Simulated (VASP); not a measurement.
# TePt (R-3m) in VASP: notebook

TePt is run at these levels: PBEsol; tasks: single point.

Everything below comes from runs of VASP 6.6.1. Logs are shortened: lines on timing, memory, paths and dates and some standing lists are left out, and cuts for length are marked.

**1. The cell of the first run**

Symmetry: R-3m, No. 166, trigonal system. Conventional cell: a = 4.013 Å, b = 4.013 Å, c = 17.800 Å, α = 90.00°, β = 90.00°, γ = 120.00°. Te (site symmetry 3m) has 6 Pt at 2.57 to 3.34 Å and 4 Te at 3.36 to 3.51 Å within 3.6 Å. Pt (site symmetry 3m) has 6 Te at 2.57 to 3.34 Å and 3 Pt at 2.66 Å within 3.4 Å.

**2. Single point, PBEsol (20.69 Å³/atom)**

Input file INCAR:

```
PREC = Accurate ; ENCUT = 500
EDIFF = 1E-6 ; ISMEAR = 0
SIGMA = 0.15 ; LREAL = F
LASPH = T ; NELM = 120
ALGO = Normal ; ISIF = 2
LWAVE = F ; LCHARG = F
GGA = PS ; NBANDS = 24
GGA_COMPAT = F
```

Input file KPOINTS:

```
Automatic mesh
0
Gamma
  15 15 15
```

Input file POSCAR:

```
TePt
1.0
    2.0065466023      1.1584802210      5.9334920726
   -2.0065466023      1.1584802210      5.9334920726
    0.0000000000     -2.3169604419      5.9334920726
Te Pt
2 2
Direct
    0.5984717212      0.5984717212      0.5984717212
    0.4015282788      0.4015282788      0.4015282788
    0.8698238680      0.8698238680      0.8698238680
    0.1301761320      0.1301761320      0.1301761320
```

Potentials or basis: VASP PAW PBE potentials, release 64 (Te, Pt).

Command:

```sh
> cat potpaw_PBE.64/Te/POTCAR potpaw_PBE.64/Pt/POTCAR > POTCAR
> mpirun -np 1 vasp_std > vasp.out
```

OUTCAR:

```text
PREC = Accurate
   ENCUT = 500
   EDIFF = 1E-6
   ISMEAR = 0
   LREAL = F
   LASPH = T
   NELM = 120
   ISIF = 2
   GGA = PS

 ion  position               nearest neighbor table
   1  0.598  0.598  0.598-   3 2.57   3 2.57   3 2.57   4 3.34   4 3.34   4 3.34   2 3.36   2 3.36
                             2 3.36   2 3.51
   2  0.402  0.402  0.402-   4 2.57   4 2.57   4 2.57   3 3.34   3 3.34   3 3.34   1 3.36   1 3.36
                             1 3.36   1 3.51
   3  0.870  0.870  0.870-   1 2.57   1 2.57   1 2.57   4 2.66   4 2.66   4 2.66   2 3.34   2 3.34
                             2 3.34
   4  0.130  0.130  0.130-   2 2.57   2 2.57   2 2.57   3 2.66   3 2.66   3 2.66   1 3.34   1 3.34
                             1 3.34

  LATTYP: Found a trigonal (rhomboedric) cell.
 ALAT       =     6.3698221219
 COS(alpha) =     0.8015395885

  Lattice vectors:

 A1 = (   2.0065466023,   1.1584802210,   5.9334920726)
 A2 = (  -2.0065466023,   1.1584802210,   5.9334920726)
 A3 = (   0.0000000000,  -2.3169604419,   5.9334920726)

Analysis of symmetry for initial positions (statically):
=====================================================================
 Subroutine PRICEL returns:
 Original cell was already a primitive cell.

 Routine SETGRP: Setting up the symmetry group for a
 trigonal (rhombohedral) supercell.

 Subroutine GETGRP returns: Found 12 space group operations
 (whereof 12 operations were pure point group operations)
 out of a pool of 12 trial point group operations.

The static configuration has the point symmetry D_3d.

Analysis of symmetry for dynamics (positions and initial velocities):
=====================================================================
 Subroutine PRICEL returns:
 Original cell was already a primitive cell.

 Routine SETGRP: Setting up the symmetry group for a
 trigonal (rhombohedral) supercell.

 Subroutine GETGRP returns: Found 12 space group operations
 (whereof 12 operations were pure point group operations)
 out of a pool of 12 trial point group operations.

The dynamic configuration has the point symmetry D_3d.

 Subroutine INISYM returns: Found 12 space group operations
 (whereof 12 operations are pure point group operations),
 and found     1 'primitive' translations

----------------------------------------------------------------------------------------

                                     Primitive cell

  volume of cell :      82.7560

  direct lattice vectors                    reciprocal lattice vectors
     2.006546602  1.158480221  5.933492073     0.249184345  0.143866648  0.056178272
    -2.006546602  1.158480221  5.933492073    -0.249184345  0.143866648  0.056178272
     0.000000000 -2.316960442  5.933492073     0.000000000 -0.287733297  0.056178272

  length of vectors
     6.369822122  6.369822122  6.369822122     0.293166247  0.293166247  0.293166247

  position of ions in fractional coordinates (direct lattice)
     0.598471721  0.598471721  0.598471721
     0.401528279  0.401528279  0.401528279
     0.869823868  0.869823868  0.869823868
     0.130176132  0.130176132  0.130176132

  ion indices of the primitive-cell ions
   primitive index   ion index
                 1           1
                 2           2
                 3           3
                 4           4

----------------------------------------------------------------------------------------

 KPOINTS: Automatic mesh

Automatic generation of k-mesh.
 Grid dimensions read from file:
 generate k-points for:   15   15   15

 Generating k-lattice:

  Cartesian coordinates                     Fractional coordinates (reciprocal lattice)
     0.016612290  0.009591110  0.003745218     0.066666667 -0.000000000  0.000000000
    -0.016612290  0.009591110  0.003745218    -0.000000000  0.066666667  0.000000000
     0.000000000 -0.019182220  0.003745218     0.000000000  0.000000000  0.066666667

  Length of vectors
     0.019544416  0.019544416  0.019544416

  Shift w.r.t. Gamma in fractional coordinates (k-lattice)
     0.000000000  0.000000000  0.000000000

 Subroutine IBZKPT returns following result:
 ===========================================

 Found    344 irreducible k-points:

 Following reciprocal coordinates:
            Coordinates               Weight
  0.000000  0.000000  0.000000      1.000000
  0.066667 -0.000000  0.000000      6.000000
  0.133333 -0.000000  0.000000      6.000000
  0.200000 -0.000000  0.000000      6.000000
  0.266667 -0.000000  0.000000      6.000000
  0.333333 -0.000000 -0.000000      6.000000
[... 16 lines left out ...]
  0.133333  0.133333  0.000000      6.000000
  0.200000  0.133333 -0.000000     12.000000
 [... further k-points ...]
   k-points           NKPTS =    344   k-points in BZ     NKDIM =    344   number of bands    NBANDS=     24
   number of dos      NEDOS =    301   number of ions     NIONS =      4
   total plane-waves  NPLWV = 110592
   dimension x,y,z NGX =    48 NGY =   48 NGZ =   48
   dimension x,y,z NGXF=    96 NGYF=   96 NGZF=   96
   ions per type =               2   2
   NGX,Y,Z   is equivalent  to a cutoff of  12.53, 12.53, 12.53 a.u.
   NGXF,Y,Z  is equivalent  to a cutoff of  25.06, 25.06, 25.06 a.u.
 SYSTEM =  unknown system
   PREC   = accura    normal or accurate (medium, high low for compatibility)
   ISTART =      0    job   : 0-new  1-cont  2-samecut
   ICHARG =      2    charge: 1-file 2-atom 10-const
   ISPIN  =      1    spin polarized calculation?
   LNONCOLLINEAR =      F non collinear calculations
   LSORBIT =      F    spin-orbit coupling
   LASPH  =      T    aspherical Exc in radial PAW
   ENCUT  =  500.0 eV  36.75 Ry    6.06 a.u.  11.61 11.61 11.61*2*pi/ulx,y,z
   NELM   =    120;   NELMIN=  2; NELMDL= -5     # of ELM steps
   EDIFF  = 0.1E-05   stopping-criterion for ELM
   LREAL  =      F    real-space projection
   EDIFFG = 0.1E-04   stopping-criterion for IOM
   NSW    =      0    number of steps for IOM
   IBRION =     -1    ionic relax: 0-MD 1-quasi-New 2-CG
   NFREE  =      0    steps in history (QN), initial steepest desc. (CG)
   ISIF   =      2    stress and relaxation
   ISYM   =      2    0-nonsym 1-usesym 2-fastsym
   POTIM  = 0.5000    time-step for ionic-motion
   TEBEG  =    0.0;   TEEND  =   0.0 temperature during run
   PSTRESS=    0.0 pullay stress
   NELECT =      32.0000    total number of electrons
   NUPDOWN=      -1.0000    fix difference up-down
   EMIN   =  10.00;   EMAX   =-10.00  energy-range for DOS
   EFERMI =   0.00;   METHOD = LEGACY
   ISMEAR =     0;   SIGMA  =   0.15  broadening in eV -4-tet -1-fermi 0-gaus
   EFERMI_NEDOS =   21; number of points for ismear=-14 and -15
   IALGO  =     38    algorithm
   IMIX   =      4    mixing-type and parameters
     AMIX     =   0.40;   BMIX     =  1.00
     AMIX_MAG =   1.60;   BMIX_MAG =  1.00
  volume/ion in A,a.u.               =      20.69       139.62
  Fermi-wavevector in a.u.,A,eV,Ry     =   1.192683  2.253844 19.354186  1.422493
  Thomas-Fermi vector in A             =   2.328715
   LORBIT       =      0    0 simple, 1 ext, 2 COOP (PROOUT), +10 PAW based schemes
   GGA     = PS    functional components
   LHFCALC =     F    Hartree Fock is set to
   AEXX    =    0.0000 exact exchange contribution
   IVDW    =     0    specifies the selected vdW correction
   LEPSILON=     F    determine dielectric tensor
   LRPA    =     F    only Hartree local field effects (RPA)
 non-spin polarized calculation
 Gauss-broadening in eV      SIGMA  =   0.15
  energy-cutoff  :      500.00
  volume of cell :       82.76
 maximum number of plane-waves:      2135
   NGX = 23   NGY = 23   NGZ = 23

 number of electron      32.0000001 magnetization

 Free energy of the ion-electron system (eV)
  ---------------------------------------------------
  ext. energy  EPLUGINS =         0.00000000
  ---------------------------------------------------
  free energy    TOTEN  =       -22.06822989 eV

  energy without entropy =      -22.04805206  energy(sigma->0) =      -22.05814097

 E-fermi :   9.6382     XC(G=0): -11.5271

 val. band max:        9.6299325726   @ k =   0.4000   0.2000   0.0667
 cond. band min:       9.6491156188   @ k =   0.3333   0.3333   0.0667
 fundamental gap:      0.0191830462
 Fermi energy:         9.6382411054

 k-point     1 :       0.0000    0.0000    0.0000
  band No.  band energies     occupation
      1      -4.4271      2.00000
      2      -1.9456      2.00000
      3       2.3061      2.00000
      4       3.6219      2.00000
      5       3.6219      2.00000
      6       4.1030      2.00000
[... 16 lines left out ...]
     23      16.4310      0.00000
     24      17.3343      0.00000

 k-point     2 :       0.0667   -0.0000    0.0000
  band No.  band energies     occupation
      1      -4.3781      2.00000
      2      -1.9423      2.00000
      3       2.3514      2.00000
      4       3.6224      2.00000
      5       3.6569      2.00000
      6       4.0475      2.00000
[... 16 lines left out ...]
     23      16.1546      0.00000
     24      17.2683      0.00000

 k-point     3 :       0.1333   -0.0000    0.0000
  band No.  band energies     occupation
      1      -4.2348      2.00000
      2      -1.9294      2.00000
      3       2.4664      2.00000
      4       3.6407      2.00000
      5       3.6683      2.00000
      6       3.9716      2.00000
[... 16 lines left out ...]
     23      16.0085      0.00000
     24      17.4567      0.00000
[... 514 lines left out ...]
 k-point    23 :       0.1333    0.1333    0.0000
  band No.  band energies     occupation
      1      -4.2111      2.00000
      2      -1.9962      2.00000
      3       2.5746      2.00000
      4       3.6145      2.00000
      5       3.6862      2.00000
      6       4.0047      2.00000
[... 16 lines left out ...]
     23      16.5705      0.00000
     24      17.3808      0.00000

 k-point    24 :       0.2000    0.1333   -0.0000
  band No.  band energies     occupation
      1      -4.0620      2.00000
      2      -2.0072      2.00000
      3       2.7130      2.00000
      4       3.4687      2.00000
      5       3.8255      2.00000
      6       3.9504      2.00000
[... 16 lines left out ...]
     23      16.5803      0.00000
     24      17.4548      0.00000

 [... further k-points ...]

------------------------ aborting loop because EDIFF is reached ----------------------------------------

  FORCE on cell =-STRESS in cart. coord.  units (eV):
  Direction    XX          YY          ZZ          XY          YZ          ZX
  --------------------------------------------------------------------------------------
  -------------------------------------------------------------------------------------
  Total        3.9990089      3.9990089      6.6238696      0.0000000      0.0000000      0.0000000
  in kB       77.4218353     77.4218353    128.2398100      0.0000000      0.0000000      0.0000000
  external PRESSURE =      94.3611602 kB  Pullay stress =       0.0000000 kB

 VOLUME and BASIS-vectors are now :
 -----------------------------------------------------------------------------
  energy-cutoff  :      500.00
  volume of cell :       82.76
      direct lattice vectors                 reciprocal lattice vectors
     2.006546602  1.158480221  5.933492073     0.249184345  0.143866648  0.056178272
    -2.006546602  1.158480221  5.933492073    -0.249184345  0.143866648  0.056178272
     0.000000000 -2.316960442  5.933492073     0.000000000 -0.287733297  0.056178272

 POSITION                                       TOTAL-FORCE (eV/Angst)
 -----------------------------------------------------------------------------------
      0.00000      0.00000     10.65308         0.000000      0.000000      0.907528
      0.00000      0.00000      7.14739         0.000000     -0.000000     -0.907528
      0.00000      0.00000     15.48328         0.000000      0.000000      0.074135
      0.00000      0.00000      2.31720         0.000000     -0.000000     -0.074135
 -----------------------------------------------------------------------------------
    total drift:                               -0.000000     -0.000000      0.000000

  FREE ENERGIE OF THE ION-ELECTRON SYSTEM (eV)
  ---------------------------------------------------
  free  energy   TOTEN  =       -22.0682298906 eV

  energy  without entropy=      -22.0480520557  energy(sigma->0) =      -22.05814097
```

Run time: 29 min. Hardware: 1 thread of Oxide Virtual Turin-like, shared host; peak memory 0.71 GiB.

Results:

```
Free energy            : -22.0682 eV
Pressure               : 9.4 GPa
Largest force          : 0.908 eV/Å
Band gap on the k mesh : zero (bands 16 and 17 overlap by 2.97 eV)
```

Forces on the atoms (eV/Å):
```
Te   0.000  0.000  0.908
Te   0.000  0.000 -0.908
Pt   0.000  0.000  0.074
Pt   0.000  0.000 -0.074
```

Stress tensor (GPa, compression positive):
```
 7.74  0.00  0.00
 0.00  7.74  0.00
 0.00  0.00 12.82
```

Caveat: the stress differs along the axes, from 8 to 13 GPa; the PAW data sets were made with another functional, which shifts forces and pressure a little; spin-orbit coupling is left out, which moves the levels of the heavy elements.

**3. Single point, PBEsol (20.69 Å³/atom)**

Input file INCAR:

```
SYSTEM = TePt
  ALGO = Normal
  EDIFF = 1E-6
  ENCUT = 500
  GGA = PS
  GGA_COMPAT = .FALSE.
  ISIF = 2
  ISMEAR = 0
  LASPH = .TRUE.
  LCHARG = .FALSE.
  LREAL = .FALSE.
  LWAVE = .FALSE.
  NBANDS = 24
  NELM = 120
  PREC = Accurate
  SIGMA = 0.15
```

Input file KPOINTS:

```
k-points
0
G
  15 15 15
  0 0 0
```

Input file POSCAR:

```
TePt
1.0
    1.9274896038      1.1128366416      6.4302044153
   -1.9274896038      1.1128366416      6.4302044153
    0.0000000000     -2.2256732832      6.4302044153
Te Pt
2 2
Direct
    0.5984717212      0.5984717212      0.5984717212
    0.4015282788      0.4015282788      0.4015282788
    0.8698238680      0.8698238680      0.8698238680
    0.1301761320      0.1301761320      0.1301761320
```

Potentials or basis: VASP PAW PBE potentials, release 64 (Te, Pt).

Command:

```sh
> cat potpaw_PBE.64/Te/POTCAR potpaw_PBE.64/Pt/POTCAR > POTCAR
> mpirun -np 1 vasp_std > vasp.out
```

Run time: 40 min. Hardware: 1 thread of Oxide Virtual Turin-like, shared host; peak memory 0.74 GiB.

The run converged. Its results:

```
Free energy            : -22.0887 eV
Pressure               : 13.6 GPa
Largest force          : 1.141 eV/Å
Band gap on the k mesh : zero (bands 16 and 17 overlap by 3.11 eV)
```

Forces on the atoms (eV/Å):
```
Te   0.000  0.000  1.141
Te   0.000  0.000 -1.141
Pt   0.000  0.000  0.041
Pt   0.000  0.000 -0.041
```

Stress tensor (GPa, compression positive):
```
14.86  0.00  0.00
 0.00 14.86  0.00
 0.00  0.00 11.13
```

Levels at points of the mesh, in eV from the Fermi level:
```
           k point  band 14  band 15  band 16  band 17  band 18  band 19
(0.00, 0.00, 0.00)     0.72     0.72     1.21     1.49     3.26     3.26
```

Caveat: the cell stands under pressure; the PAW data sets were made with another functional, which shifts forces and pressure a little; spin-orbit coupling is left out, which moves the levels of the heavy elements.
